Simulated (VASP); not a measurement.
# SiC (P6_3mc) in VASP: single point with PBE

Aim: the single point of SiC with PBE.

All numbers are computed with VASP 6.6.1; they aren't measurements. Logs are shortened: lines on timing, memory, paths and dates and some standing lists are left out, and cuts for length are marked.

### Step 1. The cell of the first run

The structure is hexagonal, space group P6_3mc (No. 186). Conventional cell: a = 3.076 Å, b = 3.076 Å, c = 5.048 Å, α = 90.00°, β = 90.00°, γ = 120.00°. Within 2.5 Å of Si (site symmetry 3m) lie 4 C at 1.87 to 1.94 Å. C (site symmetry 3m) has 4 Si at 1.87 to 1.94 Å within 2.5 Å.

### Step 2. Single point, PBE

Contents of INCAR:

```
PREC = Accurate
ENCUT = 600
EDIFF = 1E-6
ISMEAR = 0
SIGMA = 0.05
LREAL = F
LASPH = T
NELM = 120
ALGO = Normal
ISIF = 2
LWAVE = F
LCHARG = F
GGA = PE
NBANDS = 16
GGA_COMPAT = F
```

Contents of KPOINTS:

```
Automatic mesh
0
Gamma
  12 12 6
```

Contents of POSCAR:

```
SiC
1.0
    3.0759982064      0.0000000000      0.0000000000
   -1.5379991032      2.6638925888      0.0000000000
    0.0000000000      0.0000000000      5.0480000000
Si C
2 2
Direct
    0.3333333333      0.6666666667      0.0000000000
    0.6666666667      0.3333333333      0.5000000000
    0.3333333333      0.6666666667      0.3850000000
    0.6666666667      0.3333333333      0.8850000000
```

Potentials or basis: VASP PAW PBE potentials, release 64 (Si, C).

On the command line:

```
cat potpaw_PBE.64/Si/POTCAR potpaw_PBE.64/C/POTCAR > POTCAR
mpirun -np 1 vasp_std > vasp.out
```

OUTCAR:

```text
PREC = Accurate
   ENCUT = 600
   EDIFF = 1E-6
   ISMEAR = 0
   LREAL = F
   LASPH = T
   NELM = 120
   ISIF = 2
   GGA = PE

 ion  position               nearest neighbor table
   1  0.333  0.667  0.000-   4 1.87   4 1.87   4 1.87   3 1.94   2 3.09   2 3.09   2 3.09   2 3.09
                             2 3.09   2 3.09
   2  0.667  0.333  0.500-   3 1.87   3 1.87   3 1.87   4 1.94   1 3.09   1 3.09   1 3.09   1 3.09
                             1 3.09   1 3.09
   3  0.333  0.667  0.385-   2 1.87   2 1.87   2 1.87   1 1.94
   4  0.667  0.333  0.885-   1 1.87   1 1.87   1 1.87   2 1.94

  LATTYP: Found a hexagonal cell.
 ALAT       =     3.0759982064
 C/A-ratio  =     1.6410932846

  Lattice vectors:

 A1 = (   3.0759982064,   0.0000000000,   0.0000000000)
 A2 = (  -1.5379991032,   2.6638925888,   0.0000000000)
 A3 = (   0.0000000000,   0.0000000000,   5.0480000000)

Analysis of symmetry for initial positions (statically):
=====================================================================
 Subroutine PRICEL returns:
 Original cell was already a primitive cell.

 Routine SETGRP: Setting up the symmetry group for a
 hexagonal supercell.

 Subroutine GETGRP returns: Found 12 space group operations
 (whereof  6 operations were pure point group operations)
 out of a pool of 24 trial point group operations.

The static configuration has the point symmetry C_3v.
 The point group associated with its full space group is C_6v.

Analysis of symmetry for dynamics (positions and initial velocities):
=====================================================================
 Subroutine PRICEL returns:
 Original cell was already a primitive cell.

 Routine SETGRP: Setting up the symmetry group for a
 hexagonal supercell.

 Subroutine GETGRP returns: Found 12 space group operations
 (whereof  6 operations were pure point group operations)
 out of a pool of 24 trial point group operations.

The dynamic configuration has the point symmetry C_3v.
 The point group associated with its full space group is C_6v.

 Subroutine INISYM returns: Found 12 space group operations
 (whereof  6 operations are pure point group operations),
 and found     1 'primitive' translations

----------------------------------------------------------------------------------------

                                     Primitive cell

  volume of cell :      41.3640

  direct lattice vectors                    reciprocal lattice vectors
     3.075998206  0.000000000  0.000000000     0.325097719  0.187695255  0.000000000
    -1.537999103  2.663892589  0.000000000     0.000000000  0.375390511  0.000000000
     0.000000000  0.000000000  5.048000000     0.000000000  0.000000000  0.198098257

  length of vectors
     3.075998206  3.075998206  5.048000000     0.375390511  0.375390511  0.198098257

  position of ions in fractional coordinates (direct lattice)
     0.333333333  0.666666667  0.000000000
     0.666666667  0.333333333  0.500000000
     0.333333333  0.666666667  0.385000000
     0.666666667  0.333333333  0.885000000

  ion indices of the primitive-cell ions
   primitive index   ion index
                 1           1
                 2           2
                 3           3
                 4           4

----------------------------------------------------------------------------------------

 KPOINTS: Automatic mesh

Automatic generation of k-mesh.
 Grid dimensions read from file:
 generate k-points for:   12   12    6

 Generating k-lattice:

  Cartesian coordinates                     Fractional coordinates (reciprocal lattice)
     0.027091477  0.015641271  0.000000000     0.083333333 -0.000000000  0.000000000
     0.000000000  0.031282543  0.000000000     0.000000000  0.083333333  0.000000000
     0.000000000  0.000000000  0.033016376     0.000000000  0.000000000  0.166666667

  Length of vectors
     0.031282543  0.031282543  0.033016376

  Shift w.r.t. Gamma in fractional coordinates (k-lattice)
     0.000000000  0.000000000  0.000000000

 Subroutine IBZKPT returns following result:
 ===========================================

 Found     76 irreducible k-points:

 Following reciprocal coordinates:
            Coordinates               Weight
  0.000000  0.000000  0.000000      1.000000
  0.083333 -0.000000  0.000000      6.000000
  0.166667 -0.000000  0.000000      6.000000
  0.250000  0.000000  0.000000      6.000000
  0.333333 -0.000000  0.000000      6.000000
  0.416667 -0.000000  0.000000      6.000000
[... 16 lines left out ...]
  0.250000  0.000000  0.166667     12.000000
  0.333333 -0.000000  0.166667     12.000000
 [... further k-points ...]
   k-points           NKPTS =     76   k-points in BZ     NKDIM =     76   number of bands    NBANDS=     16
   number of dos      NEDOS =    301   number of ions     NIONS =      4
   total plane-waves  NPLWV =  31360
   dimension x,y,z NGX =    28 NGY =   28 NGZ =   40
   dimension x,y,z NGXF=    56 NGYF=   56 NGZF=   80
   ions per type =               2   2
   NGX,Y,Z   is equivalent  to a cutoff of  15.13, 15.13, 13.17 a.u.
   NGXF,Y,Z  is equivalent  to a cutoff of  30.27, 30.27, 26.35 a.u.
 SYSTEM =  unknown system
   PREC   = accura    normal or accurate (medium, high low for compatibility)
   ISTART =      0    job   : 0-new  1-cont  2-samecut
   ICHARG =      2    charge: 1-file 2-atom 10-const
   ISPIN  =      1    spin polarized calculation?
   LNONCOLLINEAR =      F non collinear calculations
   LSORBIT =      F    spin-orbit coupling
   LASPH  =      T    aspherical Exc in radial PAW
   ENCUT  =  600.0 eV  44.10 Ry    6.64 a.u.   6.14  6.14 10.08*2*pi/ulx,y,z
   NELM   =    120;   NELMIN=  2; NELMDL= -5     # of ELM steps
   EDIFF  = 0.1E-05   stopping-criterion for ELM
   LREAL  =      F    real-space projection
   EDIFFG = 0.1E-04   stopping-criterion for IOM
   NSW    =      0    number of steps for IOM
   IBRION =     -1    ionic relax: 0-MD 1-quasi-New 2-CG
   NFREE  =      0    steps in history (QN), initial steepest desc. (CG)
   ISIF   =      2    stress and relaxation
   ISYM   =      2    0-nonsym 1-usesym 2-fastsym
   POTIM  = 0.5000    time-step for ionic-motion
   TEBEG  =    0.0;   TEEND  =   0.0 temperature during run
   PSTRESS=    0.0 pullay stress
   NELECT =      16.0000    total number of electrons
   NUPDOWN=      -1.0000    fix difference up-down
   EMIN   =  10.00;   EMAX   =-10.00  energy-range for DOS
   EFERMI =   0.00;   METHOD = LEGACY
   ISMEAR =     0;   SIGMA  =   0.05  broadening in eV -4-tet -1-fermi 0-gaus
   EFERMI_NEDOS =   21; number of points for ismear=-14 and -15
   IALGO  =     38    algorithm
   IMIX   =      4    mixing-type and parameters
     AMIX     =   0.40;   BMIX     =  1.00
     AMIX_MAG =   1.60;   BMIX_MAG =  1.00
  volume/ion in A,a.u.               =      10.34        69.78
  Fermi-wavevector in a.u.,A,eV,Ry     =   1.192818  2.254099 19.358564  1.422814
  Thomas-Fermi vector in A             =   2.328847
   LORBIT       =      0    0 simple, 1 ext, 2 COOP (PROOUT), +10 PAW based schemes
   GGA     = PE    functional components
   LHFCALC =     F    Hartree Fock is set to
   AEXX    =    0.0000 exact exchange contribution
   IVDW    =     0    specifies the selected vdW correction
   LEPSILON=     F    determine dielectric tensor
   LRPA    =     F    only Hartree local field effects (RPA)
 non-spin polarized calculation
 Gauss-broadening in eV      SIGMA  =   0.05
  energy-cutoff  :      600.00
  volume of cell :       41.36
 maximum number of plane-waves:      1404
 NGX is ok and might be reduce to    28

 number of electron      16.0000001 magnetization

 Free energy of the ion-electron system (eV)
  ---------------------------------------------------
  ext. energy  EPLUGINS =         0.00000000
  ---------------------------------------------------
  free energy    TOTEN  =       -30.07016107 eV

  energy without entropy =      -30.07016107  energy(sigma->0) =      -30.07016107

 E-fermi :   8.6196     XC(G=0): -11.3485

 val. band max:        8.4089257818   @ k =   0.0000   0.0000   0.0000
 cond. band min:      10.7319294879   @ k =   0.3333   0.3333   0.0000
 fundamental gap:      2.3230037061
 Fermi energy:         8.6196367621

 k-point     1 :       0.0000    0.0000    0.0000
  band No.  band energies     occupation
      1      -7.3156      2.00000
      2      -3.8136      2.00000
      3      -0.2836      2.00000
      4       6.8526      2.00000
      5       6.8526      2.00000
      6       8.1332      2.00000
[... 8 lines left out ...]
     15      17.1130      0.00000
     16      19.7515      0.00000

 k-point     2 :       0.0833   -0.0000    0.0000
  band No.  band energies     occupation
      1      -7.1949      2.00000
      2      -3.7098      2.00000
      3      -0.1714      2.00000
      4       6.1765      2.00000
      5       6.6450      2.00000
      6       7.6824      2.00000
[... 8 lines left out ...]
     15      17.4272      0.00000
     16      18.7203      0.00000

 k-point     3 :       0.1667   -0.0000    0.0000
  band No.  band energies     occupation
      1      -6.8359      2.00000
      2      -3.4072      2.00000
      3       0.1561      2.00000
      4       4.6975      2.00000
      5       6.1736      2.00000
      6       6.5726      2.00000
[... 8 lines left out ...]
     15      17.7309      0.00000
     16      18.1236      0.00000

 k-point     4 :       0.2500    0.0000    0.0000
  band No.  band energies     occupation
      1      -6.2498      2.00000
      2      -2.9410      2.00000
      3       0.6497      2.00000
      4       3.0789      2.00000
      5       5.1913      2.00000
      6       5.6603      2.00000
[... 8 lines left out ...]
     15      18.2183      0.00000
     16      18.9909      0.00000
[... 324 lines left out ...]
 k-point    22 :       0.1667   -0.0000    0.1667
  band No.  band energies     occupation
      1      -6.7022      2.00000
      2      -3.9043      2.00000
      3       0.8529      2.00000
      4       4.8181      2.00000
      5       6.2500      2.00000
      6       6.2622      2.00000
[... 8 lines left out ...]
     15      17.9606      0.00000
     16      18.5255      0.00000

 k-point    23 :       0.2500    0.0000    0.1667
  band No.  band energies     occupation
      1      -6.1182      2.00000
      2      -3.4034      2.00000
      3       1.2255      2.00000
      4       3.2878      2.00000
      5       4.8397      2.00000
      6       5.7558      2.00000
[... 8 lines left out ...]
     15      18.9390      0.00000
     16      18.9702      0.00000

 k-point    24 :       0.3333   -0.0000    0.1667
  band No.  band energies     occupation
      1      -5.3366      2.00000
      2      -2.8074      2.00000
      3       0.9728      2.00000
      4       2.6580      2.00000
      5       3.4068      2.00000
      6       5.3346      2.00000
[... 8 lines left out ...]
     15      19.5093      0.00000
     16      20.2884      0.00000

 [... further k-points ...]

------------------------ aborting loop because EDIFF is reached ----------------------------------------

  FORCE on cell =-STRESS in cart. coord.  units (eV):
  Direction    XX          YY          ZZ          XY          YZ          ZX
  --------------------------------------------------------------------------------------
  -------------------------------------------------------------------------------------
  Total        1.3201093      1.3201093      0.0717914      0.0000000      0.0000000      0.0000000
  in kB       51.1326544     51.1326544      2.7807427      0.0000000      0.0000000      0.0000000
  external PRESSURE =      35.0153505 kB  Pullay stress =       0.0000000 kB

 VOLUME and BASIS-vectors are now :
 -----------------------------------------------------------------------------
  energy-cutoff  :      600.00
  volume of cell :       41.36
      direct lattice vectors                 reciprocal lattice vectors
     3.075998206  0.000000000  0.000000000     0.325097719  0.187695255  0.000000000
    -1.537999103  2.663892589  0.000000000     0.000000000  0.375390511  0.000000000
     0.000000000  0.000000000  5.048000000     0.000000000  0.000000000  0.198098257

 POSITION                                       TOTAL-FORCE (eV/Angst)
 -----------------------------------------------------------------------------------
     -0.00000      1.77593      0.00000        -0.000000      0.000000      0.752585
      1.53800      0.88796      2.52400         0.000000     -0.000000      0.752585
     -0.00000      1.77593      1.94348         0.000000     -0.000000     -0.752585
      1.53800      0.88796      4.46748        -0.000000      0.000000     -0.752585
 -----------------------------------------------------------------------------------
    total drift:                               -0.000000      0.000000     -0.000158

  FREE ENERGIE OF THE ION-ELECTRON SYSTEM (eV)
  ---------------------------------------------------
  free  energy   TOTEN  =       -30.0701610677 eV

  energy  without entropy=      -30.0701610677  energy(sigma->0) =      -30.07016107
```

Wall time 32 s (1 thread of Intel Xeon 8481C, shared host); peak memory 0.2 GiB.

What came out:

| Property | Result |
| --- | --- |
| Free energy | -30.0702 eV |
| Pressure | 3.5 GPa |
| Largest force | 0.753 eV/Å |
| Band gap on the k mesh | 2.32 eV (least direct gap 4.08 eV) |

Forces in eV/Å, atoms in the order of the input:
```
Si   0.000  0.000  0.753
Si   0.000  0.000  0.753
C    0.000  0.000 -0.753
C    0.000  0.000 -0.753
```

Levels at points of the mesh, in eV from the valence-band top:
```
           k point  band 6  band 7  band 8  band 9  band 10  band 11
(0.00, 0.00, 0.00)   -0.28   -0.28    0.00    4.63     6.03     6.51
(0.50, 0.00, 0.00)   -3.54   -3.26   -1.49    2.59     4.20     6.74
(0.00, 0.00, 0.50)   -0.97   -0.97   -0.97    5.71     5.71     7.17
(0.50, 0.00, 0.50)   -2.69   -2.34   -2.34    3.17     3.17     5.00
```

Caveat: the cell stands under pressure. A k mesh can miss the band edges.
